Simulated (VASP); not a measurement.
# Al4Cu (P-6m2) in VASP: notebook, part 2 of 2

VASP 6.6.1. The steps go on from the part before.

**3. Relaxation of cell and atoms, PBE**

File INCAR:

```
PREC = Accurate ; ENCUT = 600
EDIFF = 1E-7 ; ISMEAR = 0
SIGMA = 0.1 ; LREAL = False
LASPH = True ; NELM = 80
ALGO = Normal ; ISIF = 3
LWAVE = False ; LCHARG = False
GGA = PE ; IBRION = 2
NSW = 90 ; EDIFFG = -0.04
```

File KPOINTS:

```
Automatic mesh
0
Gamma
  6 6 4
```

File POSCAR:

```
Al4Cu
1.0
    4.5229694700      0.0000000000      0.0000000000
   -2.2614847300      3.9170064600      0.0000000000
    0.0000000000      0.0000000000      4.0768164500
Al Cu
4 1
Direct
    0.6666666700      0.3333333300      0.5000000000
    0.1492243700      0.8507756300      0.5000000000
    0.1492243700      0.2984487500      0.5000000000
    0.7015512500      0.8507756300      0.5000000000
    0.6666666700      0.3333333300      0.0000000000
```

Potentials or basis: VASP PAW PBE potentials, release 64 (Al, Cu).

The run is started by

```console
cat potpaw_PBE.64/Al/POTCAR potpaw_PBE.64/Cu/POTCAR > POTCAR
mpirun -np 1 vasp_std > vasp.out
```

OUTCAR:

```text
PREC = Accurate
   ENCUT = 600
   EDIFF = 1E-7
   ISMEAR = 0
   LREAL = False
   LASPH = True
   NELM = 80
   ISIF = 3
   GGA = PE
   IBRION = 2
   NSW = 90
   EDIFFG = -0.04

 ion  position               nearest neighbor table
   1  0.667  0.333  0.500-   5 2.04   5 2.04   4 2.27   3 2.27   2 2.27   2 2.27   4 2.27   3 2.27

   2  0.149  0.851  0.500-   3 2.02   4 2.02   1 2.27   1 2.27   3 2.50   4 2.50   5 3.05   5 3.05
                             5 3.05   5 3.05
   3  0.149  0.298  0.500-   2 2.02   4 2.02   1 2.27   1 2.27   2 2.50   4 2.50   5 3.05   5 3.05
                             5 3.05   5 3.05
   4  0.702  0.851  0.500-   2 2.02   3 2.02   1 2.27   1 2.27   2 2.50   3 2.50   5 3.05   5 3.05
                             5 3.05   5 3.05
   5  0.667  0.333  0.000-   1 2.04   1 2.04   4 3.05   4 3.05   3 3.05   3 3.05   2 3.05   2 3.05
                             2 3.05   2 3.05   4 3.05   4 3.05   3 3.05   3 3.05

  LATTYP: Found a hexagonal cell.
 ALAT       =     4.5229694700
 C/A-ratio  =     0.9013583835

  Lattice vectors:

 A1 = (   4.5229694700,   0.0000000000,   0.0000000000)
 A2 = (  -2.2614847300,   3.9170064600,   0.0000000000)
 A3 = (   0.0000000000,   0.0000000000,   4.0768164500)

Analysis of symmetry for initial positions (statically):
=====================================================================
 Subroutine PRICEL returns:
 Original cell was already a primitive cell.

 Routine SETGRP: Setting up the symmetry group for a
 hexagonal supercell.

 Subroutine GETGRP returns: Found 12 space group operations
 (whereof 12 operations were pure point group operations)
 out of a pool of 24 trial point group operations.

The static configuration has the point symmetry D_3h.

Analysis of symmetry for dynamics (positions and initial velocities):
=====================================================================
 Subroutine PRICEL returns:
 Original cell was already a primitive cell.

 Routine SETGRP: Setting up the symmetry group for a
 hexagonal supercell.

 Subroutine GETGRP returns: Found 12 space group operations
 (whereof 12 operations were pure point group operations)
 out of a pool of 24 trial point group operations.

The dynamic configuration has the point symmetry D_3h.

 Subroutine INISYM returns: Found 12 space group operations
[... 111 lines left out ...]
   NUPDOWN=      -1.0000    fix difference up-down
   EMIN   =  10.00;   EMAX   =-10.00  energy-range for DOS
   EFERMI =   0.00;   METHOD = LEGACY
   ISMEAR =     0;   SIGMA  =   0.10  broadening in eV -4-tet -1-fermi 0-gaus
   EFERMI_NEDOS =   21; number of points for ismear=-14 and -15
   IALGO  =     38    algorithm
   IMIX   =      4    mixing-type and parameters
     AMIX     =   0.40;   BMIX     =  1.00
     AMIX_MAG =   1.60;   BMIX_MAG =  1.00
  volume/ion in A,a.u.               =      14.45        97.48
  Fermi-wavevector in a.u.,A,eV,Ry     =   1.117938  2.112597 17.004364  1.249786
  Thomas-Fermi vector in A             =   2.254565
   LORBIT       =      0    0 simple, 1 ext, 2 COOP (PROOUT), +10 PAW based schemes
   GGA     = PE    functional components
   LHFCALC =     F    Hartree Fock is set to
   AEXX    =    0.0000 exact exchange contribution
   IVDW    =     0    specifies the selected vdW correction
   LEPSILON=     F    determine dielectric tensor
   LRPA    =     F    only Hartree local field effects (RPA)
 conjugate gradient relaxation of ions
 non-spin polarized calculation
 Gauss-broadening in eV      SIGMA  =   0.10
  energy-cutoff  :      600.00
  volume of cell :       72.23
 maximum number of plane-waves:      2430
   NGX = 19   NGY = 19   NGZ = 17

--------------------------------------- Ionic step        1  -------------------------------------------

 number of electron      23.0000007 magnetization

 Free energy of the ion-electron system (eV)
  ---------------------------------------------------
  ext. energy  EPLUGINS =         0.00000000
  ---------------------------------------------------
  free energy    TOTEN  =        -7.77808818 eV

  energy without entropy =       -7.76728929  energy(sigma->0) =       -7.77268874

 E-fermi :   8.3934     XC(G=0): -10.4702

 val. band max:        8.3097824932   @ k =   0.1667   0.1667   0.2500
 cond. band min:       8.4165991676   @ k =   0.1667   0.0000   0.5000
 fundamental gap:      0.1068166744
 Fermi energy:         8.3933519866
[... 862 lines left out ...]
      2      -2.0933      2.00000
      3      -1.2830      2.00000
      4       0.4026      2.00000
      5       1.5766      2.00000
      6       1.8454      2.00000
      7       2.0563      2.00000
      8       2.1073      2.00000
      9       2.1623      2.00000
     10       2.9090      2.00000
     11       3.5600      2.00000
     12       4.4666      2.00000
     13       4.6200      1.99999
     14       6.4668      0.00000
     15       9.2766      0.00000

[... ionic steps 4 to 8 ...]

--------------------------------------- Ionic step        9  -------------------------------------------

 number of electron      22.9999974 magnetization

------------------------ aborting loop because EDIFF is reached ----------------------------------------
[... 73 lines left out ...]
--------------------------------------- Ionic step       11  -------------------------------------------

 number of electron      22.9999969 magnetization

 Free energy of the ion-electron system (eV)
  ---------------------------------------------------
  ext. energy  EPLUGINS =         0.00000000
  ---------------------------------------------------
  free energy    TOTEN  =       -15.82445151 eV

  energy without entropy =      -15.81141371  energy(sigma->0) =      -15.81793261

 E-fermi :   4.0374     XC(G=0):  -8.7124

 val. band max:        3.9596173082   @ k =   0.3333  -0.0000   0.0000
 cond. band min:       4.0746530354   @ k =   0.3333   0.1667   0.2500
 fundamental gap:      0.1150357273
 Fermi energy:         4.0374134782
[... 408 lines left out ...]
  FREE ENERGIE OF THE ION-ELECTRON SYSTEM (eV)
  ---------------------------------------------------
  free  energy   TOTEN  =       -15.8244515067 eV

  energy  without entropy=      -15.8114137144  energy(sigma->0) =      -15.81793261

 reached required accuracy - stopping structural energy minimisation
```

Wall time 3.2 min (1 thread of Intel Xeon 6975P-C (Granite Rapids), shared host); peak memory 0.22 GiB.

What came out:

| Quantity | Value |
| --- | --- |
| Free energy | -15.8245 eV |
| Relaxed volume | 23.08 Å³/atom |
| Relaxed cell | a = 5.359 Å, b = 5.359 Å, c = 4.640 Å, α = 90.00°, β = 90.00°, γ = 120.00° |
| Space group after relaxing (to 0.1 Å) | P6/mmm (No. 191) |
| Energy gained by relaxing | 1609.3 meV/atom |
| Ionic steps | 11 |
| Pressure after relaxing | 0.1 GPa |
| Largest force after relaxing | 0.016 eV/Å |
| Band gap on the k mesh | zero (an odd number of electrons rules out a gap without spin polarisation) |

Forces on the atoms (eV/Å):
```
Al   0.000  0.000  0.000
Al   0.014 -0.008  0.000
Al   0.000  0.016  0.000
Al  -0.014 -0.008  0.000
Cu   0.000  0.000  0.000
```

Step by step:
```csv
step,energy change (eV),largest force (eV/Å),pressure (GPa),volume (Å³)
1,0.0000,9.8011,71.82,72.23
2,-4.9418,3.2891,0.03,160.69
3,-5.3593,3.2309,0.28,150.99
4,-5.7241,3.1937,0.57,142.64
5,-7.0729,3.1001,8.34,103.78
6,-7.8618,0.4191,-2.75,123.04
7,-7.8720,0.5929,-1.99,120.61
8,-8.0266,0.3309,-0.80,117.28
9,-8.0413,0.1796,-0.12,115.96
10,-8.0460,0.0374,0.01,115.55
11,-8.0464,0.0158,0.05,115.40
```

Final structure:
```
Al Cu
1.0
     5.35864    0.00000    0.00000
    -2.67932    4.64071    0.00000
     0.00000    0.00000    4.64040
Al Cu
4 1
Cartesian
  2.6793 1.5469 2.3202
  -1.3406 3.8678 2.3202
  0.0000 1.5459 2.3202
  1.3406 3.8678 2.3202
  2.6793 1.5469 0.0000
```

Levels at points of the mesh, in eV from the Fermi level:
| k point | band 8 | band 9 | band 10 | band 11 | band 12 | band 13 | band 14 | band 15 |
| --- | --- | --- | --- | --- | --- | --- | --- | --- |
| (0.00, 0.00, 0.00) | -2.62 | -2.62 | -1.80 | -1.72 | -1.45 | -1.45 | 0.92 | 3.41 |
| (0.50, 0.00, 0.00) | -2.30 | -2.19 | -0.68 | 0.72 | 0.93 | 1.54 | 1.84 | 2.98 |
| (0.00, 0.00, 0.50) | -2.32 | -2.03 | -1.63 | -1.63 | -1.52 | -1.52 | 1.72 | 2.28 |
| (0.50, 0.00, 0.50) | -2.27 | -2.25 | -2.11 | -1.91 | 0.90 | 1.36 | 1.91 | 2.10 |

Caveat: the k points lie up to 0.34 Å⁻¹ apart in the final cell, too coarse for converged energies and pressures of a metal; the volume moved by over 15 % at a fixed basis, so the end points are rough.

The gap in the log of VASP goes by the Fermi energy; the results here count the filled bands.